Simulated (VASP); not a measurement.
# TaN (C2/m) in VASP: further runs

The runs below take TaN through single point, with PBEsol.

All numbers are computed with VASP 6.6.1; they aren't measurements. Logs are shortened: lines on timing, memory, paths and dates and some standing lists are left out, and cuts for length are marked.

**1. The cell of the first run**

It takes space group C2/m (No. 12, monoclinic). Conventional cell: a = 4.380 Å, b = 4.375 Å, c = 2.959 Å, α = 90.00°, β = 131.74°, γ = 90.00°. Ta (site symmetry 2/m) has 6 N at 2.19 to 2.22 Å and 12 Ta at 2.96 to 3.27 Å within 3.3 Å. Within 3.3 Å of N (site symmetry 2/m) lie 6 Ta at 2.19 to 2.22 Å and 12 N at 2.96 to 3.27 Å.

**2. Single point, PBEsol (engineering shear strain xz -0.1000, normal strain along z +0.0133)**

INCAR

```
PREC = Accurate ; ENCUT = 520
EDIFF = 1E-6 ; ISMEAR = 0
SIGMA = 0.15 ; LREAL = False
LASPH = True ; NELM = 80
ALGO = Normal ; ISIF = 2
LWAVE = False ; LCHARG = True
GGA = PS ; LELF = True
LVHAR = True ; NBANDS = 15
```

KPOINTS

```
regular mesh
0
Gamma
  18 18 18
```

POSCAR

```
TaN
1.0
   -0.1093721820      2.1874436400      2.2165366404
    2.0780714580      0.0000000000      2.1071644584
    2.1874436400      2.1874436400     -0.1093721820
Ta N
1 1
Direct
    0.5000000000      0.5000000000      0.5000000000
    0.0000000000      0.0000000000      0.0000000000
```

Potentials or basis: VASP PAW PBE potentials, release 64 (Ta_pv, N).

Run with:

```bash
> cat potpaw_PBE.64/Ta_pv/POTCAR potpaw_PBE.64/N/POTCAR > POTCAR
> mpirun -np 1 vasp_std > vasp.out
```

OUTCAR:

```text
PREC = Accurate
   ENCUT = 520
   EDIFF = 1E-6
   ISMEAR = 0
   LREAL = False
   LASPH = True
   NELM = 80
   ISIF = 2
   GGA = PS

 ion  position               nearest neighbor table
   1  0.500  0.500  0.500-   2 2.19   2 2.19   2 2.19   2 2.19   2 2.22   2 2.22
   2  0.000  0.000  0.000-   1 2.19   1 2.19   1 2.19   1 2.19   1 2.22   1 2.22

  LATTYP: Found a base centered monoclinic cell.
 ALAT       =     4.3803524755
 B/A-ratio  =     0.9987523389
 C/A-ratio  =     0.6756260402
 COS(beta)  =    -0.6657425717

  Lattice vectors:

 A1 = (  -2.1874436400,   2.1874436400,   0.1093721820)
 A2 = (  -2.1874436400,  -2.1874436400,   0.1093721820)
 A3 = (   2.0780714580,   0.0000000000,   2.1071644584)

Analysis of symmetry for initial positions (statically):
=====================================================================
 Subroutine PRICEL returns:
 Original cell was already a primitive cell.

 Routine SETGRP: Setting up the symmetry group for a
 base centered monoclinic supercell.

 Subroutine GETGRP returns: Found  4 space group operations
 (whereof  4 operations were pure point group operations)
 out of a pool of  4 trial point group operations.

The static configuration has the point symmetry C_2h.

Analysis of symmetry for dynamics (positions and initial velocities):
=====================================================================
 Subroutine PRICEL returns:
 Original cell was already a primitive cell.

 Routine SETGRP: Setting up the symmetry group for a
 base centered monoclinic supercell.

 Subroutine GETGRP returns: Found  4 space group operations
 (whereof  4 operations were pure point group operations)
 out of a pool of  4 trial point group operations.

The dynamic configuration has the point symmetry C_2h.

 Subroutine INISYM returns: Found  4 space group operations
 (whereof  4 operations are pure point group operations),
 and found     1 'primitive' translations

----------------------------------------------------------------------------------------

                                     Primitive cell

  volume of cell :      21.1595

  direct lattice vectors                    reciprocal lattice vectors
    -0.109372182  2.187443640  2.216536640    -0.217835902  0.228577318  0.214828306
     2.078071458  0.000000000  2.107164458     0.240449408 -0.228577318  0.237441812
     2.187443640  2.187443640 -0.109372182     0.217835902  0.228577318 -0.214828306

  length of vectors
[... 92 lines left out ...]
   PSTRESS=    0.0 pullay stress
   NELECT =      16.0000    total number of electrons
   NUPDOWN=      -1.0000    fix difference up-down
   EMIN   =  10.00;   EMAX   =-10.00  energy-range for DOS
   EFERMI =   0.00;   METHOD = LEGACY
   ISMEAR =     0;   SIGMA  =   0.15  broadening in eV -4-tet -1-fermi 0-gaus
   EFERMI_NEDOS =   21; number of points for ismear=-14 and -15
   IALGO  =     38    algorithm
   IMIX   =      4    mixing-type and parameters
     AMIX     =   0.40;   BMIX     =  1.00
     AMIX_MAG =   1.60;   BMIX_MAG =  1.00
  volume/ion in A,a.u.               =      10.58        71.40
  Fermi-wavevector in a.u.,A,eV,Ry     =   1.491464  2.818459 30.265696  2.224466
  Thomas-Fermi vector in A             =   2.604116
   LORBIT       =      0    0 simple, 1 ext, 2 COOP (PROOUT), +10 PAW based schemes
   GGA     = PS    functional components
   LHFCALC =     F    Hartree Fock is set to
   AEXX    =    0.0000 exact exchange contribution
   IVDW    =     0    specifies the selected vdW correction
   LEPSILON=     F    determine dielectric tensor
   LRPA    =     F    only Hartree local field effects (RPA)
 non-spin polarized calculation
 Gauss-broadening in eV      SIGMA  =   0.15
  energy-cutoff  :      520.00
  volume of cell :       21.16
 maximum number of plane-waves:       583
   NGX = 11   NGY = 11   NGZ = 11

 number of electron      15.9999999 magnetization

 Free energy of the ion-electron system (eV)
  ---------------------------------------------------
  ext. energy  EPLUGINS =         0.00000000
  ---------------------------------------------------
  free energy    TOTEN  =       -23.17241597 eV

  energy without entropy =      -23.16310540  energy(sigma->0) =      -23.16776068

 E-fermi :   9.3525     XC(G=0): -13.6166

 val. band max:        9.3511213647   @ k =  -0.2778   0.2222   0.0556
 cond. band min:       9.3532716422   @ k =   0.2222   0.0556   0.0556
 fundamental gap:      0.0021502775
 Fermi energy:         9.3524718014

 k-point     1 :       0.0000    0.0000    0.0000
  band No.  band energies     occupation
      1     -26.3699      2.00000
      2     -26.2978      2.00000
      3     -26.1451      2.00000
      4      -9.4000      2.00000
      5       5.4000      2.00000
      6       5.6315      2.00000
      7       5.9876      2.00000
      8       6.5070      2.00000
      9       7.0374      2.00000
     10       8.0998      2.00000
     11       9.4857      0.20897
     12       9.6340      0.00794
     13      11.2611      0.00000
     14      18.9173      0.00000
[... 401 lines left out ...]
      2     -26.3477      2.00000
      3     -26.2245      2.00000
      4      -7.6279      2.00000
      5       0.7777      2.00000
      6       2.5551      2.00000
      7       3.4090      2.00000
      8       8.6675      2.00000
      9       9.1975      1.85610
     10      10.5970      0.00000
     11      12.8565      0.00000
     12      14.7969      0.00000
     13      14.9918      0.00000
     14      21.2507      0.00000
     15      21.8237      0.00000

 [... further k-points ...]

------------------------ aborting loop because EDIFF is reached ----------------------------------------

  FORCE on cell =-STRESS in cart. coord.  units (eV):
  Direction    XX          YY          ZZ          XY          YZ          ZX
  --------------------------------------------------------------------------------------
  -------------------------------------------------------------------------------------
  Total        0.2279509     -0.3034317     -0.7682008      0.0000000      0.0000000      0.7449786
  in kB       17.2602085    -22.9755369    -58.1673751      0.0000000      0.0000000     56.4090146
  external PRESSURE =     -21.2942345 kB  Pullay stress =       0.0000000 kB

 VOLUME and BASIS-vectors are now :
 -----------------------------------------------------------------------------
  energy-cutoff  :      520.00
  volume of cell :       21.16
      direct lattice vectors                 reciprocal lattice vectors
    -0.109372182  2.187443640  2.216536640    -0.217835902  0.228577318  0.214828306
     2.078071458  0.000000000  2.107164458     0.240449408 -0.228577318  0.237441812
     2.187443640  2.187443640 -0.109372182     0.217835902  0.228577318 -0.214828306

 POSITION                                       TOTAL-FORCE (eV/Angst)
 -----------------------------------------------------------------------------------
      2.07807      2.18744      2.10716        -0.000000     -0.000000      0.000000
      0.00000      0.00000      0.00000         0.000000      0.000000     -0.000000
 -----------------------------------------------------------------------------------
    total drift:                                0.000000     -0.000000      0.000000

  FREE ENERGIE OF THE ION-ELECTRON SYSTEM (eV)
  ---------------------------------------------------
  free  energy   TOTEN  =       -23.1724159686 eV

  energy  without entropy=      -23.1631053993  energy(sigma->0) =      -23.16776068
```

It took 2.7 min on 1 thread of Intel Xeon Platinum 8488C (Sapphire Rapids), shared host; peak memory 0.57 GiB.

What came out:

```
Free energy            : -23.1724 eV
Pressure               : -2.1 GPa
Band gap on the k mesh : zero (bands 8 and 9 overlap by 3.94 eV)
```

Stress tensor (GPa, compression positive):
```
 1.73  0.00  5.64
 0.00 -2.30  0.00
 5.64  0.00 -5.82
```

Caveat: the cell differs from its parent crystal (engineering shear strain xz -0.1000, normal strain along z +0.0133); the stress differs along the axes, from -6 to 2 GPa; the PAW data sets were made with another functional, which shifts forces and pressure a little; spin-orbit coupling is left out, which moves the levels of the heavy elements.

**3. Single point, PBEsol (engineering shear strain xz -0.1000, normal strain along z +0.0400)**

INCAR

```
SYSTEM = TaN
  ALGO = Normal
  EDIFF = 1E-6
  ENCUT = 520
  GGA = PS
  ISIF = 2
  ISMEAR = 0
  LASPH = .TRUE.
  LCHARG = .FALSE.
  LREAL = .FALSE.
  LWAVE = .FALSE.
  NBANDS = 15
  NELM = 60
  PREC = Accurate
  SIGMA = 0.15
```

KPOINTS

```
k-points
0
G
  18 18 18
  0 0 0
```

POSCAR

```
TaN
1.0
   -0.1093721820      2.1874436400      2.2749413856
    2.0780714580      0.0000000000      2.1655692036
    2.1874436400      2.1874436400     -0.1093721820
Ta N
1 1
Direct
    0.5000000000      0.5000000000      0.5000000000
    0.0000000000      0.0000000000      0.0000000000
```

Potentials or basis: VASP PAW PBE potentials, release 64 (Ta_pv, N).

Run with:

```bash
> cat potpaw_PBE.64/Ta_pv/POTCAR potpaw_PBE.64/N/POTCAR > POTCAR
> mpirun -np 1 vasp_std > vasp.out
```

Run time: 6.8 min. Hardware: 1 thread of AMD EPYC 7R43 (Zen 3), shared host; peak memory 0.54 GiB.

Results (log left out):

```yaml
Free_energy: -23.1263 eV
Pressure: -9.6 GPa
Band_gap_on_the_k_mesh: zero (bands 8 and 9 overlap by 3.79 eV)
```

Stress tensor (GPa, compression positive):
```
 -2.47   0.00   4.71
  0.00  -5.97   0.00
  4.71   0.00 -20.37
```

Levels at points of the mesh, in eV from the Fermi level:
| k point | band 5 | band 6 | band 7 | band 8 | band 9 | band 10 | band 11 | band 12 |
| --- | --- | --- | --- | --- | --- | --- | --- | --- |
| (0.00, 0.00, 0.00) | -3.89 | -3.61 | -3.31 | -2.80 | -2.16 | -1.23 | -0.18 | 0.45 |
| (0.50, 0.00, 0.00) | -10.18 | -7.38 | -6.63 | 0.49 | 2.23 | 2.45 | 4.06 | 6.40 |
| (0.00, 0.50, 0.00) | -10.07 | -7.90 | -7.28 | 1.51 | 1.85 | 3.35 | 3.68 | 7.16 |
| (0.50, 0.50, 0.00) | -6.75 | -5.22 | -4.34 | -4.32 | 1.87 | 3.39 | 3.40 | 4.15 |
| (0.50, 0.00, 0.50) | -6.37 | -5.30 | -4.90 | -4.05 | 2.11 | 3.28 | 3.80 | 4.58 |
| (0.00, 0.50, 0.50) | -6.38 | -5.28 | -4.57 | -4.45 | 1.58 | 3.39 | 3.70 | 4.48 |

Caveat: the cell differs from its parent crystal (engineering shear strain xz -0.1000, normal strain along z +0.0400); the stress differs along the axes, from -20 to -2 GPa; the PAW data sets were made with another functional, which shifts forces and pressure a little; spin-orbit coupling is left out, which moves the levels of the heavy elements.

**4. Single point, PBEsol**

This run uses another cell than the first one, of 9.95 Å³/atom.

INCAR

```
PREC     = Accurate       # precision mode
ENCUT    = 600            # plane-wave cutoff, eV
EDIFF    = 1E-6           # SCF threshold, eV
ISMEAR   = 0              # smearing method
SIGMA    = 0.15           # smearing width, eV
LREAL    = F              # projectors in reciprocal space
LASPH    = T              # aspherical terms in the spheres
NELM     = 120            # most SCF steps
ALGO     = Normal         # electronic algorithm
ISIF     = 2              # what is computed and relaxed
LWAVE    = F              # write WAVECAR
LCHARG   = F              # write CHGCAR
GGA      = PS             # functional
NBANDS   = 15             # bands
GGA_COMPAT= F
```

KPOINTS

```
Automatic mesh
0
Gamma
  18 18 18
```

POSCAR

```
TaN
1.0
   -0.3281165460      2.1874436400      2.1290388948
    1.8593270940      0.0000000000      1.8009223488
    2.1874436400      2.1874436400     -0.3281165460
Ta N
1 1
Direct
    0.5000000000      0.5000000000      0.5000000000
    0.0000000000      0.0000000000      0.0000000000
```

Run with:

```bash
> cat potpaw_PBE.64/Ta_pv/POTCAR potpaw_PBE.64/N/POTCAR > POTCAR
> mpirun -np 1 vasp_std > vasp.out
```

Wall time 11 min (1 thread of Oxide Virtual Turin-like, shared host); peak memory 0.62 GiB.

Results (log left out):

- Free energy: -22.6941 eV
- Pressure: 23.7 GPa
- Band gap on the k mesh: zero (bands 8 and 9 overlap by 3.88 eV)

Stress tensor (GPa, compression positive):
```
28.28  0.00 34.16
 0.00 -3.08  0.00
34.16  0.00 46.04
```

Levels at points of the mesh, in eV from the Fermi level:
```csv
k point,band 5,band 6,band 7,band 8,band 9,band 10,band 11,band 12
"(0.00, 0.00, 0.00)",-3.79,-3.59,-3.47,-3.44,-1.41,0.61,1.59,2.16
"(0.50, 0.00, 0.00)",-10.24,-7.40,-4.09,-1.73,3.42,4.33,5.66,7.40
"(0.00, 0.50, 0.00)",-9.95,-8.66,-6.82,0.81,2.10,4.94,7.76,8.57
"(0.50, 0.50, 0.00)",-6.13,-5.37,-3.93,-3.82,0.90,3.78,4.06,4.69
"(0.50, 0.00, 0.50)",-6.19,-5.44,-4.88,-1.88,4.03,4.45,5.13,5.69
"(0.00, 0.50, 0.50)",-6.36,-5.27,-3.79,-3.74,1.47,3.48,3.50,4.45
```

Caveat: the stress differs along the axes, from -3 to 46 GPa; the PAW data sets were made with another functional, which shifts forces and pressure a little; spin-orbit coupling is left out, which moves the levels of the heavy elements.

**5. The runs side by side**

| cell | cutoff (eV) | gap on the mesh (eV) | pressure (GPa) |
| --- | --- | --- | --- |
| a = 3.116, b = 2.959, c = 3.095 Å, angles 61.9, 63.5, 61.2°, 2 atoms | 520 | none | -2.1 |
| a = 3.158, b = 3.001, c = 3.095 Å, angles 62.4, 63.9, 60.3°, 2 atoms | 520 | none | -9.6 |
| a = 3.070, b = 2.589, c = 3.111 Å, angles 64.4, 69.3, 66.1°, 2 atoms | 600 | none | 23.7 |

Alike in all rows: task single point; level PBEsol; potentials or basis VASP PAW PBE potentials, release 64 (Ta_pv, N); no spin polarisation; k mesh 18 × 18 × 18; smearing gaussian 0.15 eV.

Caveats: the PAW data sets were made with another functional, which shifts forces and pressure a little; spin-orbit coupling is left out, which moves the levels of the heavy elements; the stress differs along the axes, from -6 to 2 GPa (at least some runs); the stress differs along the axes, from -20 to -2 GPa (at least some runs); the stress differs along the axes, from -3 to 46 GPa (at least some runs).

Absolute energies hang on the potentials; compare differences alone.
